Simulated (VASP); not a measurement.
# TiB2 (P6/mmm) in VASP: single point with PBE

Aim: the single point of TiB2 with PBE.

Program: VASP 6.6.1. These are calculated values, not measurements. Logs are shortened: lines on timing, memory, paths and dates and some standing lists are left out, and cuts for length are marked.

### Step 1. The cell of the first run

The structure is hexagonal, space group P6/mmm (No. 191). The conventional cell has a = 3.032 Å, b = 3.032 Å, c = 3.224 Å, α = 90.00°, β = 90.00°, γ = 120.00°. Within 3.3 Å of Ti (site symmetry 6/mmm) lie 12 B at 2.38 Å and 8 Ti at 3.03 to 3.22 Å. Within 2.4 Å of B (site symmetry -6m2) lie 3 B at 1.75 Å and 6 Ti at 2.38 Å.

### Step 2. Single point, PBE

The input, POSCAR:

```
TiB2
1.0
    3.0322246849      0.0000000000      0.0000000000
   -1.5161123424      2.6259836071      0.0000000000
    0.0000000000      0.0000000000      3.2236279554
Ti B
1 2
Direct
    0.0000000000      0.0000000000      0.0000000000
    0.3333333333      0.6666666667      0.5000000000
    0.6666666667      0.3333333333      0.5000000000
```

The input, INCAR.step1:

```
PREC = Accurate
ENCUT = 420
EDIFF = 1E-6
ISMEAR = 0
SIGMA = 0.1
LREAL = F
LASPH = T
NELM = 120
ALGO = Normal
ISIF = 2
LWAVE = F
LCHARG = T
LMAXMIX = 4
GGA = PE
NBANDS = 16
GGA_COMPAT = F
NEDOS = 2001
LORBIT = 11
```

The input, KPOINTS.step1:

```
regular mesh
0
Gamma
  15 15 14
```

The input, INCAR.step2:

```
PREC = Accurate
ENCUT = 420
EDIFF = 1E-6
ISMEAR = -5
SIGMA = 0.1
LREAL = F
LASPH = T
NELM = 120
ALGO = Normal
ISIF = 2
LWAVE = F
LCHARG = F
LMAXMIX = 4
GGA = PE
LORBIT = 11
NEDOS = 2001
ICHARG = 11
GGA_COMPAT = F
```

The input, KPOINTS.step2:

```
regular mesh
0
Gamma
  23 23 21
```

Potentials or basis: VASP PAW PBE potentials, release 64 (Ti_sv, B).

Started as:

```sh
cat potpaw_PBE.64/Ti_sv/POTCAR potpaw_PBE.64/B/POTCAR > POTCAR
cp INCAR.step1 INCAR
cp KPOINTS.step1 KPOINTS
mpirun -np 1 vasp_std > vasp.out
cp INCAR.step2 INCAR
cp KPOINTS.step2 KPOINTS
mpirun -np 1 vasp_std > vasp.out
```

OUTCAR:

```text
PREC = Accurate
   ENCUT = 420
   EDIFF = 1E-6
   ISMEAR = -5
   LREAL = F
   LASPH = T
   NELM = 120
   ISIF = 2
   GGA = PE
   LORBIT = 11
   ICHARG = 11

 ion  position               nearest neighbor table
   1  0.000  0.000  0.000-   2 2.38   3 2.38   2 2.38   3 2.38   2 2.38   2 2.38   3 2.38   3 2.38
                             3 2.38   3 2.38   2 2.38   2 2.38
   2  0.333  0.667  0.500-   3 1.75   3 1.75   3 1.75   1 2.38   1 2.38   1 2.38   1 2.38   1 2.38
                             1 2.38
   3  0.667  0.333  0.500-   2 1.75   2 1.75   2 1.75   1 2.38   1 2.38   1 2.38   1 2.38   1 2.38
                             1 2.38

  LATTYP: Found a hexagonal cell.
 ALAT       =     3.0322246849
 C/A-ratio  =     1.0631230500

  Lattice vectors:

 A1 = (   3.0322246849,   0.0000000000,   0.0000000000)
 A2 = (  -1.5161123424,   2.6259836071,   0.0000000000)
 A3 = (   0.0000000000,   0.0000000000,   3.2236279554)

Analysis of symmetry for initial positions (statically):
=====================================================================
 Subroutine PRICEL returns:
 Original cell was already a primitive cell.

 Routine SETGRP: Setting up the symmetry group for a
 hexagonal supercell.

 Subroutine GETGRP returns: Found 24 space group operations
 (whereof 24 operations were pure point group operations)
 out of a pool of 24 trial point group operations.

The static configuration has the point symmetry D_6h.

Analysis of symmetry for dynamics (positions and initial velocities):
=====================================================================
 Subroutine PRICEL returns:
 Original cell was already a primitive cell.

 Routine SETGRP: Setting up the symmetry group for a
 hexagonal supercell.

 Subroutine GETGRP returns: Found 24 space group operations
 (whereof 24 operations were pure point group operations)
 out of a pool of 24 trial point group operations.

The dynamic configuration has the point symmetry D_6h.

 Subroutine INISYM returns: Found 24 space group operations
 (whereof 24 operations are pure point group operations),
 and found     1 'primitive' translations

----------------------------------------------------------------------------------------

                                     Primitive cell

  volume of cell :      25.6684

  direct lattice vectors                    reciprocal lattice vectors
     3.032224685  0.000000000  0.000000000     0.329790864  0.190404844  0.000000000
    -1.516112342  2.625983607  0.000000000     0.000000000  0.380809689  0.000000000
     0.000000000  0.000000000  3.223627955     0.000000000  0.000000000  0.310209495

  length of vectors
     3.032224685  3.032224685  3.223627955     0.380809689  0.380809689  0.310209495

  position of ions in fractional coordinates (direct lattice)
     0.000000000  0.000000000  0.000000000
     0.333333333  0.666666667  0.500000000
     0.666666667  0.333333333  0.500000000

  ion indices of the primitive-cell ions
   primitive index   ion index
                 1           1
                 2           2
                 3           3

----------------------------------------------------------------------------------------

 KPOINTS: regular mesh

Automatic generation of k-mesh.
 Grid dimensions read from file:
 generate k-points for:   23   23   21

 Generating k-lattice:

  Cartesian coordinates                     Fractional coordinates (reciprocal lattice)
     0.014338733  0.008278471  0.000000000     0.043478261  0.000000000  0.000000000
     0.000000000  0.016556943  0.000000000     0.000000000  0.043478261  0.000000000
     0.000000000  0.000000000  0.014771881     0.000000000  0.000000000  0.047619048

  Length of vectors
     0.016556943  0.016556943  0.014771881

  Shift w.r.t. Gamma in fractional coordinates (k-lattice)
     0.000000000  0.000000000  0.000000000

 TETIRR: Found  11086 inequivalent tetrahedra from    66654

 Subroutine IBZKPT returns following result:
 ===========================================

 Found    616 irreducible k-points:

 Following reciprocal coordinates:
            Coordinates               Weight
  0.000000  0.000000  0.000000      1.000000
  0.043478  0.000000  0.000000      6.000000
  0.086957  0.000000  0.000000      6.000000
  0.130435  0.000000  0.000000      6.000000
  0.173913  0.000000  0.000000      6.000000
  0.217391  0.000000  0.000000      6.000000
[... 16 lines left out ...]
  0.478261  0.043478  0.000000      6.000000
  0.086957  0.086957  0.000000      6.000000
 [... further k-points ...]
   k-points           NKPTS =    616   k-points in BZ     NKDIM =    616   number of bands    NBANDS=     13
   number of dos      NEDOS =   2001   number of ions     NIONS =      3
   total plane-waves  NPLWV =   9600
   dimension x,y,z NGX =    20 NGY =   20 NGZ =   24
   dimension x,y,z NGXF=    40 NGYF=   40 NGZF=   48
   ions per type =               1   2
   NGX,Y,Z   is equivalent  to a cutoff of  10.97, 10.97, 12.38 a.u.
   NGXF,Y,Z  is equivalent  to a cutoff of  21.93, 21.93, 24.75 a.u.
 SYSTEM =  unknown system
   PREC   = accura    normal or accurate (medium, high low for compatibility)
   ISTART =      0    job   : 0-new  1-cont  2-samecut
   ICHARG =     11    charge: 1-file 2-atom 10-const
   ISPIN  =      1    spin polarized calculation?
   LNONCOLLINEAR =      F non collinear calculations
   LSORBIT =      F    spin-orbit coupling
   LASPH  =      T    aspherical Exc in radial PAW
   ENCUT  =  420.0 eV  30.87 Ry    5.56 a.u.   5.07  5.07  5.39*2*pi/ulx,y,z
   NELM   =    120;   NELMIN=  2; NELMDL=  0     # of ELM steps
   EDIFF  = 0.1E-05   stopping-criterion for ELM
   LREAL  =      F    real-space projection
   EDIFFG = 0.1E-04   stopping-criterion for IOM
   NSW    =      0    number of steps for IOM
   IBRION =     -1    ionic relax: 0-MD 1-quasi-New 2-CG
   NFREE  =      0    steps in history (QN), initial steepest desc. (CG)
   ISIF   =      2    stress and relaxation
   ISYM   =      2    0-nonsym 1-usesym 2-fastsym
   POTIM  = 0.5000    time-step for ionic-motion
   TEBEG  =    0.0;   TEEND  =   0.0 temperature during run
   PSTRESS=    0.0 pullay stress
   NELECT =      18.0000    total number of electrons
   NUPDOWN=      -1.0000    fix difference up-down
   EMIN   =  10.00;   EMAX   =-10.00  energy-range for DOS
   EFERMI =   0.00;   METHOD = LEGACY
   ISMEAR =    -5;   SIGMA  =   0.10  broadening in eV -4-tet -1-fermi 0-gaus
   EFERMI_NEDOS =   21; number of points for ismear=-14 and -15
   IALGO  =     38    algorithm
   IMIX   =      4    mixing-type and parameters
     AMIX     =   0.40;   BMIX     =  1.00
     AMIX_MAG =   1.60;   BMIX_MAG =  1.00
  volume/ion in A,a.u.               =       8.56        57.74
  Fermi-wavevector in a.u.,A,eV,Ry     =   1.454453  2.748517 28.782204  2.115432
  Thomas-Fermi vector in A             =   2.571602
   LORBIT       =     11    0 simple, 1 ext, 2 COOP (PROOUT), +10 PAW based schemes
   GGA     = PE    functional components
   LHFCALC =     F    Hartree Fock is set to
   AEXX    =    0.0000 exact exchange contribution
   IVDW    =     0    specifies the selected vdW correction
   LEPSILON=     F    determine dielectric tensor
   LRPA    =     F    only Hartree local field effects (RPA)
 non-spin polarized calculation
 Fermi weights with tetrahedron method with Bloechl corrections
  energy-cutoff  :      420.00
  volume of cell :       25.67
 maximum number of plane-waves:       513

 number of electron      17.9999995 magnetization

 Free energy of the ion-electron system (eV)
  ---------------------------------------------------
  ext. energy  EPLUGINS =         0.00000000
  ---------------------------------------------------
  free energy    TOTEN  =       -24.42473539 eV

  energy without entropy =      -24.42473539  energy(sigma->0) =      -24.42473539

 E-fermi :  10.0728     XC(G=0): -12.7671

 val. band max:       10.1068916518   @ k =   0.0435   0.0000   0.2381
 cond. band min:       9.9834877233   @ k =   0.1304   0.1304   0.2381
 fundamental gap:     -0.1234039285
 Fermi energy:        10.0727776817

 k-point     1 :       0.0000    0.0000    0.0000
  band No.  band energies     occupation
      1     -46.9562      2.00000
      2     -23.3121      2.00000
      3     -22.9991      2.00000
      4     -22.9991      2.00000
      5      -3.5013      2.00000
      6       7.3792      2.00000
      7       7.3792      2.00000
      8       7.6947      2.00000
      9       7.8904      2.00000
     10      11.8843      0.00000
     11      11.8843      0.00000
     12      13.6595      0.00000
     13      13.6595      0.00000

 k-point     2 :       0.0435    0.0000    0.0000
  band No.  band energies     occupation
      1     -46.9550      2.00000
      2     -23.3109      2.00000
      3     -23.0067      2.00000
      4     -23.0008      2.00000
      5      -3.4646      2.00000
      6       7.2716      2.00000
      7       7.3730      2.00000
      8       7.6638      2.00000
      9       7.9089      2.00000
     10      11.8734      0.00000
     11      11.9496      0.00000
     12      13.4873      0.00000
     13      13.5099      0.00000

 k-point     3 :       0.0870    0.0000    0.0000
  band No.  band energies     occupation
      1     -46.9522      2.00000
      2     -23.3072      2.00000
      3     -23.0291      2.00000
      4     -23.0059      2.00000
      5      -3.3562      2.00000
      6       6.9622      2.00000
      7       7.3529      2.00000
      8       7.5790      2.00000
      9       7.9629      2.00000
     10      11.8417      0.00000
     11      12.1339      0.00000
     12      13.1069      0.00000
     13      13.2026      0.00000

 k-point     4 :       0.1304    0.0000    0.0000
  band No.  band energies     occupation
      1     -46.9478      2.00000
      2     -23.3013      2.00000
      3     -23.0643      2.00000
      4     -23.0139      2.00000
      5      -3.1773      2.00000
      6       6.4906      2.00000
      7       7.3157      2.00000
      8       7.4589      2.00000
      9       8.0411      2.00000
     10      11.7915      0.00000
     11      12.4084      0.00000
     12      12.6957      0.00000
     13      12.9017      0.00000

 k-point     5 :       0.1739    0.0000    0.0000
  band No.  band energies     occupation
      1     -46.9417      2.00000
      2     -23.2937      2.00000
      3     -23.1096      2.00000
      4     -23.0242      2.00000
      5      -2.9299      2.00000
      6       5.9053      2.00000
      7       7.2587      2.00000
      8       7.3243      2.00000
      9       8.1187      2.00000
     10      11.7280      0.00000
     11      12.3527      0.00000
     12      12.6725      0.00000
     13      12.7336      0.00000
[... 257 lines left out ...]
 k-point    22 :       0.4348    0.0435    0.0000
  band No.  band energies     occupation
      1     -46.9032      2.00000
      2     -23.3902      2.00000
      3     -23.2447      2.00000
      4     -23.0947      2.00000
      5       0.0847      2.00000
      6       1.3759      2.00000
      7       6.4279      2.00000
      8       6.8227      2.00000
      9       8.0422      2.00000
     10      11.1535      0.00000
     11      12.6376      0.00000
     12      13.1124      0.00000
     13      13.6092      0.00000

 k-point    23 :       0.4783    0.0435    0.0000
  band No.  band energies     occupation
      1     -46.9021      2.00000
      2     -23.3973      2.00000
      3     -23.2434      2.00000
      4     -23.0965      2.00000
      5       0.6601      2.00000
      6       0.7690      2.00000
      7       6.4078      2.00000
      8       6.8156      2.00000
      9       8.0225      2.00000
     10      11.1378      0.00000
     11      12.6781      0.00000
     12      13.1752      0.00000
     13      13.5889      0.00000

 k-point    24 :       0.0870    0.0870    0.0000
  band No.  band energies     occupation
      1     -46.9450      2.00000
      2     -23.2980      2.00000
      3     -23.0827      2.00000
      4     -23.0202      2.00000
      5      -3.0706      2.00000
      6       6.2985      2.00000
      7       7.1438      2.00000
      8       7.3999      2.00000
      9       8.1577      2.00000
     10      11.7197      0.00000
     11      12.5370      0.00000
     12      12.6007      0.00000
     13      12.7650      0.00000

 [... further k-points ...]

------------------------ aborting loop because EDIFF is reached ----------------------------------------

  FORCE on cell =-STRESS in cart. coord.  units (eV):
  Direction    XX          YY          ZZ          XY          YZ          ZX
  --------------------------------------------------------------------------------------
  -------------------------------------------------------------------------------------
  Total        0.0261745      0.0261745      0.0118252      0.0000000     -0.0000000     -0.0000000
  in kB        1.6337706      1.6337706      0.7381110      0.0000000     -0.0000000     -0.0000000
  external PRESSURE =       1.3352174 kB  Pullay stress =       0.0000000 kB

 VOLUME and BASIS-vectors are now :
 -----------------------------------------------------------------------------
  energy-cutoff  :      420.00
  volume of cell :       25.67
      direct lattice vectors                 reciprocal lattice vectors
     3.032224685  0.000000000  0.000000000     0.329790864  0.190404844  0.000000000
    -1.516112342  2.625983607  0.000000000     0.000000000  0.380809689  0.000000000
     0.000000000  0.000000000  3.223627955     0.000000000  0.000000000  0.310209495

 POSITION                                       TOTAL-FORCE (eV/Angst)
 -----------------------------------------------------------------------------------
      0.00000      0.00000      0.00000         0.000000      0.000000      0.000000
     -0.00000      1.75066      1.61181        -0.000000      0.000000      0.000000
      1.51611      0.87533      1.61181        -0.000000      0.000000      0.000000
 -----------------------------------------------------------------------------------
    total drift:                               -0.000000      0.000000      0.000000

  FREE ENERGIE OF THE ION-ELECTRON SYSTEM (eV)
  ---------------------------------------------------
  free  energy   TOTEN  =       -24.4247353864 eV

  energy  without entropy=      -24.4247353864  energy(sigma->0) =      -24.42473539

 total charge

# of ion       s       p       d       tot
------------------------------------------
    1        2.175   6.209   2.035  10.419
    2        0.687   1.322   0.000   2.009
    3        0.687   1.322   0.000   2.009
--------------------------------------------------
tot          3.549   8.854   2.035  14.437
```

Wall time 2.2 min (1 thread of Intel Xeon (Emerald Rapids), shared host); peak memory 0.28 GiB.

Results:

- Valence electrons inside the program's atomic spheres: Ti 10.42; B 2.01
